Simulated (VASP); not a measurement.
SrTa2O5: relaxation of cell and atoms with PBE

The system is SrTa2O5.

```
CELL_PARAMETERS angstrom
0.00000 3.97060 3.97060
3.97060 0.00000 3.97060
3.97060 3.97060 0.00000
ATOMIC_POSITIONS crystal
Sr 0.25000 0.25000 0.25000
Ta 0.75000 0.75000 0.75000
Ta 0.00000 0.00000 0.00000
O 0.50000 0.50000 0.50000
O 0.86726 0.86726 0.86726
O 0.86726 0.86726 0.39823
O 0.86726 0.39823 0.86726
O 0.39823 0.86726 0.86726
```

The cell was generated, and may not be a known phase.

```json
{
  "Program": "VASP 6.6.1",
  "Task": "relaxation of cell and atoms",
  "Functional": "PBE",
  "Potentials or basis": "VASP PAW PBE potentials, release 64 (Sr_sv, Ta_pv, O)",
  "Cutoff": "600 eV",
  "k mesh": "3 × 3 × 3",
  "Occupations": "gaussian, width 0.15 eV",
  "Spin": "no spin polarisation",
  "Dipole correction": "no",
  "Further INCAR settings": "ALGO = Normal; EDIFF = 1e-07; IBRION = 2; EDIFFG = -0.08; NSW = 36; ISIF = 3"
}
```

```yaml
Relaxed_volume: 20.80 Å³/atom
Relaxed_cell: a = 6.173 Å, b = 6.173 Å, c = 6.173 Å, α = 60.00°, β = 60.00°, γ = 60.00°
Space_group_after_relaxing_to_0.1_Å: F-43m (No. 216)
Pressure_after_relaxing: 0.1 GPa
Largest_force_after_relaxing: 0.036 eV/Å
Band_gap_on_the_k_mesh: zero (bands 31 and 32 overlap by 0.72 eV)
```

Forces in eV/Å, atoms in the order of the input:
```
Sr   0.000  0.000  0.000
Ta   0.000  0.000  0.000
Ta   0.000  0.000  0.000
O    0.000  0.000  0.000
O   -0.021 -0.021 -0.021
O    0.021  0.021 -0.021
O    0.021 -0.021  0.021
O   -0.021  0.021  0.021
```

Final structure:
```
CELL_PARAMETERS angstrom
0.00000 4.36525 4.36525
4.36525 0.00000 4.36525
4.36525 4.36525 0.00000
ATOMIC_POSITIONS crystal
Sr 0.25000 0.25000 0.25000
Ta 0.75000 0.75000 0.75000
Ta 0.00000 0.00000 0.00000
O 0.50000 0.50000 0.50000
O 0.87543 0.87543 0.87543
O 0.87543 0.87543 0.37371
O 0.87543 0.37371 0.87543
O 0.37371 0.87543 0.87543
```

Levels at points of the mesh, in eV from the Fermi level:
| k point | band 29 | band 30 | band 31 | band 32 | band 33 | band 34 |
| --- | --- | --- | --- | --- | --- | --- |
| (0.00, 0.00, 0.00) | -0.97 | -0.97 | -0.97 | -0.66 | -0.66 | 0.34 |

Wall time 10 min on 1 thread of Intel Xeon 8481C, on a shared host, peak memory 0.36 GiB.

Caveat: the k points lie up to 0.42 Å⁻¹ apart in the final cell, too coarse for converged energies and pressures of a metal; the volume moved by over 15 % at a fixed basis, so the end points are rough; spin-orbit coupling is left out, which moves the levels of the heavy elements; the relaxation stopped at a loose force limit of 0.08 eV/Å, so its end isn't a converged minimum.
